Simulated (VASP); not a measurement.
Write the native input for VASP 6.6.1 that does the following.

```
Task                   : single point
Functional             : PBE
Dispersion             : D3(BJ)
Potentials or basis    : VASP PAW PBE potentials, release 64 (C, Si)
Cutoff                 : 520 eV
k mesh                 : 6 × 6 × 1
Occupations            : gaussian, width 0.05 eV
Spin                   : collinear spin
Starting moments       : [0.0, 0.0, 0.0, 0.0, 0.0, 0.0, 0.0, 0.0, 0.0, 0.0, 0.0, 0.0, 0.0, 0.0, 0.0, 0.0, 2.0] μB
Dipole correction      : yes
Further INCAR settings : LREAL = Auto; ALGO = Fast; EDIFF = 1e-07; NBANDS = 52
```

The structure of SiC16 lies in POSCAR:

```
SiC16
1.0
    4.9298676323      0.0000000000      0.0000000000
    0.0000000000      4.4224271195      0.0000000000
    0.0000000000      0.0000000000     22.6937497910
C Si
16 1
Direct
    0.2500000000      0.4155274488      0.1762599851
    0.7500000000      0.4155274488      0.1762599851
    0.0000000000      0.5195584910      0.2001803947
    0.5000000000      0.5195584910      0.2001803947
    0.0000000000      0.7272227621      0.2480852155
    0.5000000000      0.7272227621      0.2480852155
    0.2500000000      0.8312538043      0.2720056251
    0.7500000000      0.8312538043      0.2720056251
    0.2500000000      0.0442051686      0.3198734326
    0.7500000000      0.0442051686      0.3198734326
    0.0000000000      0.1500808487      0.3425973485
    0.5000000000      0.1500808487      0.3425973485
    0.0000000000      0.3779776253      0.3900566375
    0.5000000000      0.3779776253      0.3900566375
    0.2500000000      0.4764186278      0.4095290499
    0.7500000000      0.4764186278      0.4095290499
    0.3333333333      1.1430852945      0.5593500373
```

One way to write it, as run:

INCAR

```
PREC = Accurate ; ENCUT = 520
EDIFF = 1E-7 ; ISMEAR = 0
SIGMA = 0.05 ; LREAL = Auto
LASPH = True ; NELM = 150
ALGO = Fast ; ISIF = 2
LWAVE = False ; LCHARG = True
ISPIN = 2 ; MAGMOM = 0 0 0 0 0 0 0 0 0 0 0 0 0 0 0 0 2
LORBIT = 11 ; LDIPOL = True
IDIPOL = 3 ; DIPOL = 0.5 0.5 0.310
GGA = PE ; IVDW = 12
LVHAR = True ; LVACPOTAV = True
NBANDS = 52 ; KPAR = 4
```

KPOINTS

```
regular mesh
0
Gamma
  6 6 1
```

Potentials or basis: VASP PAW PBE potentials, release 64 (C, Si).

The run is started by

```console
$ cat potpaw_PBE.64/C/POTCAR potpaw_PBE.64/Si/POTCAR > POTCAR
$ mpirun -np 4 vasp_std > vasp.out
```

Results of the run:

```yaml
Largest_force: 3.077 eV/Å
Net_moment: 1.52 μB per cell
Site_moments: C +0.00, -0.00, -0.01, +0.02, -0.02, +0.32, -0.48 (each value once); Si +0.51 μB
Valence_electrons_inside_the_program's_atomic_spheres: C 2.44, 2.64, 2.63, 2.65, 2.62, 2.66, 2.52 (each value once); Si 1.49
Dispersion_energy_per_atom: -0.120 eV
```

Caveat: a moment this small can come from the mesh or the smearing.

Run time: 40 min on 4 MPI ranks on Oxide Virtual Turin-like Processor, on a shared host, peak memory 1.2 GiB a rank.
